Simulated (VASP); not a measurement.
Here is a VASP 6.6.1 calculation.

The input INCAR:

```
SYSTEM = Si
ALGO     = Normal         ! electronic algorithm
EDIFF    = 1E-6           ! SCF threshold, eV
ENCUT    = 520            ! plane-wave cutoff, eV
GGA      = PE             ! functional
ISIF     = 2              ! what is computed and relaxed
ISMEAR   = 0              ! smearing method
LASPH    = .TRUE.         ! aspherical terms in the spheres
LCHARG   = .TRUE.         ! write CHGCAR
LELF     = .TRUE.         ! ELF
LREAL    = .FALSE.        ! projectors in reciprocal space
LVHAR    = .TRUE.       
LWAVE    = .FALSE.        ! write WAVECAR
NBANDS   = 26             ! bands
NELM     = 80             ! most SCF steps
PREC     = Accurate       ! precision mode
SIGMA    = 0.05           ! smearing width, eV
```

File KPOINTS:

```
k-points
0
G
  6 6 6
  0 0 0
```

The input POSCAR:

```
Si
1.0
    5.4697623842      0.0000000000      0.0000000000
    0.0000000000     -5.4697623842      0.0000000000
    0.0000000000      0.0000000000     -5.4697623842
Si
8
Direct
    0.5000000000     -0.0205676211      0.0000000000
    0.0000000000      0.5000000000      0.0000000000
    0.0000000000      0.0000000000      0.5000000000
    0.5000000000      0.5000000000      0.5000000000
    0.7500000000      0.7500000000      0.7500000000
    0.2500000000      0.2500000000      0.7500000000
    0.2500000000      0.7500000000      0.2500000000
    0.7500000000      0.2500000000      0.2500000000
```

Potentials or basis: VASP PAW PBE potentials, release 64 (Si).

Run with:

```console
$ cat potpaw_PBE.64/Si/POTCAR > POTCAR
$ mpirun -np 1 vasp_std > vasp.out
```

What does it give for the pressure?

0.1 GPa.

What does it give for the largest force?

1.461 eV/Å.

Estimate the band gap on the k mesh.

0.46 eV.

Stress tensor (GPa, compression positive):
```
 0.14  0.00  1.00
 0.00 -0.08  0.00
 1.00  0.00  0.14
```

Caveat: the cell differs from its parent crystal (atom 1 (Si) moved +0.113 Å along Cartesian [0 1 0]); forces of over 1 eV/Å act on the atoms, so gaps and moduli don't describe the material at rest. A k mesh can miss the band edges.

Run time: the PBE single point behind this (8 atoms in its input) took 4.3 min on one MPI rank of virtual AMD Turin. The host was shared with other jobs.
